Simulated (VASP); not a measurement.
# Al (P6_3/mmc) in VASP: a series of runs, part 2 of 2

VASP 6.6.1.

### 3 Vibrations by perturbation theory, LDA

This run uses another cell than the first one, of 13.61 Å³/atom.

INCAR

```
SYSTEM = Al
PREC     = Accurate       ! precision mode
ENCUT    = 520            ! plane-wave cutoff, eV
EDIFF    = 1E-8           ! SCF threshold, eV
ISMEAR   = -1             ! smearing method
SIGMA    = 0.15           ! smearing width, eV
LREAL    = .False.        ! projectors in reciprocal space
LASPH    = .True.         ! aspherical terms in the spheres
NELM     = 80             ! most SCF steps
ALGO     = Normal         ! electronic algorithm
ISIF     = 2              ! what is computed and relaxed
LWAVE    = .False.        ! write WAVECAR
LCHARG   = .False.        ! write CHGCAR
GGA      = CA             ! functional
NBANDS   = 10             ! bands
IBRION   = 8              ! ionic algorithm
NSW      = 1              ! ionic steps
```

KPOINTS

```
regular mesh
0
Gamma
  18 18 10
  0 0 0
```

POSCAR

```
Al
1.0
    2.6766950734      0.0000000000      0.0000000000
   -1.3383475367      2.3180859317      0.0000000000
    0.0000000000      0.0000000000      4.3883658606
Al
2
Direct
    0.6666666667      0.3333333333      0.7500000000
    0.3333333333      0.6666666667      0.2500000000
```

Potentials or basis: VASP PAW LDA potentials, release 64 (Al).

Launch:

```
cat potpaw_LDA.64/Al/POTCAR > POTCAR
mpirun -np 1 vasp_std > vasp.out
```

OUTCAR:

```text
SYSTEM = Al
   PREC = Accurate
   ENCUT = 520
   EDIFF = 1E-8
   ISMEAR = -1
   LREAL = .False.
   LASPH = .True.
   NELM = 80
   ISIF = 2
   GGA = CA
   IBRION = 8
   NSW = 1

 ion  position               nearest neighbor table
   1  0.667  0.333  0.750-   2 2.68   2 2.68   2 2.68   2 2.68   2 2.68   2 2.68
   2  0.333  0.667  0.250-   1 2.68   1 2.68   1 2.68   1 2.68   1 2.68   1 2.68

  LATTYP: Found a hexagonal cell.
 ALAT       =     2.6766950734
 C/A-ratio  =     1.6394717143

  Lattice vectors:

 A1 = (   2.6766950734,   0.0000000000,   0.0000000000)
 A2 = (  -1.3383475367,   2.3180859317,   0.0000000000)
 A3 = (   0.0000000000,   0.0000000000,   4.3883658606)

Analysis of symmetry for initial positions (statically):
=====================================================================
 Subroutine PRICEL returns:
 Original cell was already a primitive cell.

 Routine SETGRP: Setting up the symmetry group for a
 hexagonal supercell.

 Subroutine GETGRP returns: Found 24 space group operations
 (whereof 12 operations were pure point group operations)
 out of a pool of 24 trial point group operations.

The static configuration has the point symmetry D_3d.
 The point group associated with its full space group is D_6h.

Analysis of symmetry for dynamics (positions and initial velocities):
=====================================================================
 Subroutine PRICEL returns:
 Original cell was already a primitive cell.

 Routine SETGRP: Setting up the symmetry group for a
 hexagonal supercell.
[... 502 lines left out ...]

  FREE ENERGIE OF THE ION-ELECTRON SYSTEM (eV)
  ---------------------------------------------------
  free  energy   TOTEN  =        -8.1116163523 eV

  energy  without entropy=       -8.0546332221  energy(sigma->0) =       -8.08312479

[... ionic steps 2 to 3 ...]

--------------------------------------- Ionic step        4  -------------------------------------------

------------------------ aborting loop because EDIFF is reached ----------------------------------------

[... ionic steps 5 to 5 ...]

--------------------------------------- Ionic step        6  -------------------------------------------

 Free energy of the ion-electron system (eV)
  ---------------------------------------------------
  ---------------------------------------------------
  free energy    TOTEN  =        -0.01362376 eV

  energy without entropy =       -0.01362376

------------------------ aborting loop because EDIFF is reached ----------------------------------------

 INTERNAL STRAIN TENSOR  FOR ION    1  DIRECTION 3   (eV/Angst):
 -----------------------------------------------------------------------------
    -0.00307  0.00000  0.00000
     0.00000 -0.00307  0.00000
     0.00000 -0.00000  0.00159

 INTERNAL STRAIN TENSOR FOR ION    2 for displacements in x,y,z  (eV/Angst):
          X           Y           Z          XY          YZ          ZX
  --------------------------------------------------------------------------------
  x     0.00000     0.00000     0.00000    -1.03573     0.00000     0.00000
  y    -1.03573     1.03573     0.00000    -0.00000     0.00000     0.00000
  z     0.00000     0.00000     0.00000     0.00000     0.00000     0.00000

 SECOND DERIVATIVES (NOT SYMMETRIZED)
 ------------------------------------
               1X          1Y          1Z          2X          2Y          2Z
  1X    -1.911134    0.000000    0.000000    1.911134   -0.000000    0.000000
  1Y     0.000000   -1.911134    0.000000    0.000000    1.911134    0.000000
  1Z    -0.000000    0.000000   -8.896473    0.000000   -0.000000    8.896473
  2X     1.911134   -0.000000    0.000000   -1.911134    0.000000    0.000000
  2Y     0.000000    1.911134    0.000000    0.000000   -1.911134    0.000000
  2Z     0.000000   -0.000000    8.896473   -0.000000    0.000000   -8.896473

 Eigenvectors and eigenvalues of the dynamical matrix
 ----------------------------------------------------

   1 f  =   12.695378 THz    79.767413 2PiTHz  423.472230 cm-1    52.503841 meV
             X         Y         Z           dx          dy          dz
      1.338348  0.772695  3.291274     0.000000    0.000000    0.707107
     -0.000000  1.545391  1.097091    -0.000000   -0.000000   -0.707107
[... 16 lines left out ...]
   5 f  =    0.000000 THz     0.000000 2PiTHz    0.000000 cm-1     0.000000 meV
             X         Y         Z           dx          dy          dz
      1.338348  0.772695  3.291274    -0.707107    0.000000   -0.000000
     -0.000000  1.545391  1.097091    -0.707107   -0.000000    0.000000

   6 f/i=    0.000000 THz     0.000001 2PiTHz    0.000006 cm-1     0.000001 meV
             X         Y         Z           dx          dy          dz
      1.338348  0.772695  3.291274     0.000000    0.363097    0.606762
     -0.000000  1.545391  1.097091    -0.000000    0.363097    0.606762

--------------------------------------------------------------------------------------------------------

 ELASTIC MODULI CONTR FROM IONIC RELAXATION (kBar)
 Direction    XX          YY          ZZ          XY          YZ          ZX
 --------------------------------------------------------------------------------
 XX         -33.0279     33.0279      0.0000     -0.0000     -0.0000      0.0000
 YY          33.0279    -33.0279      0.0000      0.0000      0.0000      0.0000
 ZZ           0.0000      0.0000      0.0000      0.0000      0.0000      0.0000
 XY          -0.0000      0.0000      0.0000    -33.0279     -0.0000      0.0000
 YZ          -0.0000      0.0000      0.0000     -0.0000     -0.0000      0.0000
 ZX           0.0000      0.0000      0.0000      0.0000      0.0000      0.0000
 --------------------------------------------------------------------------------
```

stdout:

```text
POSCAR found type information on POSCAR Al
 POSCAR found :  1 types and       2 ions
 scaLAPACK will be used
 LDA part: xc-table for (Slater(with rela. corr.)+CA(PZ))
 , standard interpolation
 POSCAR, INCAR and KPOINTS ok, starting setup
 FFT: planning ... GRIDC
 FFT: planning ... GRID_SOFT
 FFT: planning ... GRID
 WAVECAR not read
 entering main loop
 Linear response reoptimize wavefunctions to high precision
 Linear response DOF=           2
 Linear response progress:
 first order change of Fermi-energy  -0.12619E-05
 force on displaced ion       1 direction 1 :  -1.911   0.000   0.000
 Linear response progress:
 first order change of Fermi-energy  -0.48099E-05
 force on displaced ion       1 direction 3 :   0.000  -0.000  -8.896
 Linear response finished
```

Run time: 2.1 min. Hardware: 1 thread of Intel Xeon 6975P-C (Granite Rapids), shared host; peak memory 0.56 GiB.

What came out:

| Item | Value |
| --- | --- |
| Highest phonon frequency at Γ | 423 cm⁻¹ |

Phonon frequencies in cm⁻¹ (negative: imaginary):
```csv
q point,frequencies
"(0.000, 0.000, 0.000)",0 0 0 196 196 423
```

Caveat: the cell stands under pressure or tension, which shifts response properties.

### 4 Vibrations by perturbation theory, LDA

This run uses another cell than the first one, of 14.81 Å³/atom.

INCAR

```
SYSTEM = Al
PREC = Accurate ; ENCUT = 520
EDIFF = 1E-8 ; ISMEAR = -1
SIGMA = 0.15 ; LREAL = .False.
LASPH = .True. ; NELM = 60
ALGO = Normal ; ISIF = 2
LWAVE = .False. ; LCHARG = .False.
NBANDS = 10 ; IBRION = 8
NSW = 1
```

KPOINTS

```
Automatic mesh
0
Gamma
  18 18 10
  0 0 0
```

POSCAR

```
Al
1.0
    2.7507182005      0.0000000000      0.0000000000
   -1.3753591002      2.3821918403      0.0000000000
    0.0000000000      0.0000000000      4.5215503135
Al
2
Direct
    0.6666666667      0.3333333333      0.7500000000
    0.3333333333      0.6666666667      0.2500000000
```

Potentials or basis: VASP PAW LDA potentials, release 64 (Al).

Launch:

```
cat potpaw_LDA.64/Al/POTCAR > POTCAR
mpirun -np 1 vasp_std > vasp.out
```

OUTCAR:

```text
SYSTEM = Al
   PREC = Accurate
   ENCUT = 520
   EDIFF = 1E-8
   ISMEAR = -1
   LREAL = .False.
   LASPH = .True.
   NELM = 60
   ISIF = 2
   IBRION = 8
   NSW = 1

 ion  position               nearest neighbor table
   1  0.667  0.333  0.750-   2 2.76   2 2.76   2 2.76   2 2.76   2 2.76   2 2.76
   2  0.333  0.667  0.250-   1 2.76   1 2.76   1 2.76   1 2.76   1 2.76   1 2.76

  LATTYP: Found a hexagonal cell.
 ALAT       =     2.7507182005
 C/A-ratio  =     1.6437708205

  Lattice vectors:

[... 572 lines left out ...]
  2X     1.411106    0.000000    0.000000   -1.411106   -0.000000    0.000000
  2Y     0.000000    1.411106    0.000000   -0.000000   -1.411106    0.000000
  2Z     0.000000   -0.000000    6.549153    0.000000    0.000000   -6.549153

 Eigenvectors and eigenvalues of the dynamical matrix
 ----------------------------------------------------

   1 f  =   10.892543 THz    68.439865 2PiTHz  363.336119 cm-1    45.047917 meV
             X         Y         Z           dx          dy          dz
      1.375359  0.794064  3.391163     0.000000   -0.000000    0.707107
     -0.000000  1.588128  1.130388     0.000000    0.000000   -0.707107
[... 16 lines left out ...]
   5 f  =    0.000000 THz     0.000001 2PiTHz    0.000003 cm-1     0.000000 meV
             X         Y         Z           dx          dy          dz
      1.375359  0.794064  3.391163     0.265058   -0.652574    0.062379
     -0.000000  1.588128  1.130388     0.265058   -0.652574    0.062379

   6 f/i=    0.000000 THz     0.000000 2PiTHz    0.000001 cm-1     0.000000 meV
             X         Y         Z           dx          dy          dz
      1.375359  0.794064  3.391163    -0.655501   -0.264645    0.016761
     -0.000000  1.588128  1.130388    -0.655501   -0.264645    0.016761

--------------------------------------------------------------------------------------------------------

 ELASTIC MODULI CONTR FROM IONIC RELAXATION (kBar)
 Direction    XX          YY          ZZ          XY          YZ          ZX
 --------------------------------------------------------------------------------
 XX          -9.0420      9.0420      0.0000     -0.0000      0.0000     -0.0000
 YY           9.0420     -9.0420     -0.0000     -0.0000     -0.0000      0.0000
 ZZ           0.0000     -0.0000     -0.0000      0.0000      0.0000     -0.0000
 XY          -0.0000     -0.0000      0.0000     -9.0420     -0.0000      0.0000
 YZ           0.0000     -0.0000      0.0000     -0.0000     -0.0000      0.0000
 ZX          -0.0000      0.0000     -0.0000      0.0000      0.0000     -0.0000
 --------------------------------------------------------------------------------
```

OSZICAR:

```text
N       E                     dE             d eps       ncg     rms          rms(c)
DAV:   1    -0.570432913448E+00   -0.57043E+00   -0.23116E+03  4440   0.474E+02
DAV:   2    -0.820863212145E+01   -0.76382E+01   -0.73257E+01  5834   0.578E+01
DAV:   3    -0.836257627920E+01   -0.15394E+00   -0.15290E+00  5864   0.640E+00
[... 30 lines left out ...]
RMM:   6    -0.129453616715E-01   -0.29282E-05   -0.13875E-06 11052   0.695E-04    0.252E-04
RMM:   7    -0.129456427262E-01   -0.28105E-06   -0.31707E-06 11216   0.188E-04    0.193E-05
RMM:   8    -0.129455520041E-01    0.90722E-07   -0.39378E-07 11516   0.364E-05    0.126E-05
RMM:   9    -0.129455251570E-01    0.26847E-07   -0.14421E-07 11439   0.145E-05    0.781E-06
RMM:  10    -0.129455134745E-01    0.11683E-07   -0.23782E-08 11146   0.106E-05    0.605E-07
RMM:  11    -0.129455094111E-01    0.40634E-08   -0.47900E-09  8752   0.881E-06    0.526E-07
 Linear response finished
```

stdout:

```text
POSCAR found type information on POSCAR Al
 POSCAR found :  1 types and       2 ions
 scaLAPACK will be used
 LDA part: xc-table for (Slater(with rela. corr.)+CA(PZ))
 , standard interpolation
 POSCAR, INCAR and KPOINTS ok, starting setup
 FFT: planning ... GRIDC
 FFT: planning ... GRID_SOFT
 FFT: planning ... GRID
 WAVECAR not read
 entering main loop
 Linear response reoptimize wavefunctions to high precision
 Linear response DOF=           2
 Linear response progress:
 first order change of Fermi-energy  -0.14112E-05
 force on displaced ion       1 direction 1 :  -1.411   0.000   0.000
 Linear response progress:
 first order change of Fermi-energy  -0.69191E-05
 force on displaced ion       1 direction 3 :   0.000   0.000  -6.549
 Linear response finished
```

Wall time 2 min (1 thread of Intel Xeon 6975P-C (Granite Rapids), shared host); peak memory 0.58 GiB.

Results:

```yaml
Highest_phonon_frequency_at_Γ: 363 cm⁻¹
```

Phonon frequencies in cm⁻¹ (negative: imaginary):
```
              q point        frequencies
(0.000, 0.000, 0.000)  0 0 0 169 169 363
```

Caveat: the cell stands under pressure or tension, which shifts response properties.
